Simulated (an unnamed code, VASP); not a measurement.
# InWS4 in VASP and in the unnamed code

File INCAR:

```
SYSTEM = InWS4
ALGO = Normal ; EDIFF = 1E-6
EDIFFG = -0.04 ; ENCUT = 600
GGA = PE ; IBRION = 2
ISIF = 3 ; ISMEAR = 0
ISPIN = 2 ; LASPH = .TRUE.
LCHARG = .FALSE. ; LMAXMIX = 4
LORBIT = 11 ; LREAL = .FALSE.
LWAVE = .FALSE. ; MAGMOM = 0 0 0 0 0 0
NELM = 150 ; NSW = 90
PREC = Accurate ; SIGMA = 0.1
```

KPOINTS

```
k-points
0
G
  3 3 4
  0 0 0
```

File POSCAR:

```
InWS4
1.0
    5.9417884500      0.0000000000      0.0000000000
   -2.9708942300      5.1457397400      0.0000000000
    0.0000000000      0.0000000000      5.0483104100
In W S
1 1 4
Direct
    0.0000000000      0.0000000000      0.2310791700
    0.0000000000      0.0000000000      0.6611044600
    0.3333333300      0.6666666700      0.8354744600
    0.6666666700      0.3333333300      0.8354744600
    0.3333333300      0.6666666700      0.3285958100
    0.6666666700      0.3333333300      0.3285958100
```

Input for the unnamed code:

```yaml
crystal:
  lattice:
    - [5.94178845, 0.0, 0.0]
    - [-2.97089423, 5.14573974, 0.0]
    - [0.0, 0.0, 5.04831041]
  atoms:
    - { symbol: In, position: [0.0, 0.0, 0.23107917] }
    - { symbol: W, position: [0.0, 0.0, 0.66110446] }
    - { symbol: S, position: [0.33333333, 0.66666667, 0.83547446] }
    - { symbol: S, position: [0.66666667, 0.33333333, 0.83547446] }
    - { symbol: S, position: [0.33333333, 0.66666667, 0.32859581] }
    - { symbol: S, position: [0.66666667, 0.33333333, 0.32859581] }
basis:
  ecutwfc: 420
kpoints:
  mp_grid: { grid: [3, 3, 4] }
hamiltonian:
  xc: pbe
scf:
  occupations: { method: gaussian, width: 0.1 }
  lower_state_search: "off"
output:
  forces: true
  stress: true
  eigenvalues: true
  populations: true
magnetization:
  spin_polarized: true
relax:
  adjacent_minimum: "off"
  f_tol: 0.04
  max_steps: 70
  cell: { stress_tol: 0.4 }
```

Alike in both runs: task relaxation of cell and atoms; functional PBE; k mesh 3 × 3 × 4; occupations gaussian, width 0.1 eV; collinear spin.

```csv
,VASP,unnamed code
version,VASP 6.6.1,unnamed code
potentials or method,"VASP PAW PBE potentials, release 64 (In_d, W_sv, S), cutoff 600 eV","scalar-relativistic, plane waves, PAW"
valence electrons in the cell,51,51
```

```csv
,VASP,unnamed code,unnamed code less VASP
"gap on the k mesh at the Fermi level, each at its own relaxed structure (eV)",none,none,-
net moment per atom (μB),0.00,0.00,0.000
relaxed volume (Å³/atom),21.75,22.07,+0.323
relaxed cell length with the largest relative difference (Å),7.931,8.052,+0.1208
```

A gap of «none» marks a metal or a gap that the smearing closes. The unnamed code's warnings: no starting moments.

The k mesh is coarse, so the values compare programs but aren't converged. Neither program's run includes spin-orbit coupling. Noted on VASP's run: the volume moved by over 15 %.

How long it took:

- unnamed code: 9.5 min of wall time on 1 thread of an Intel Xeon at 2.5 GHz (Skylake/Cascade Lake), started by `dft run input.yaml --threads 1 --pin off --max-ram 2560MiB --backend cpu --events-out ev --progress --plain --runs-dir out`.

Each run was timed once on a host shared with other jobs, which can slow it. The unnamed code's time covers its whole relaxation, of 27 steps. The unnamed code was a development build.
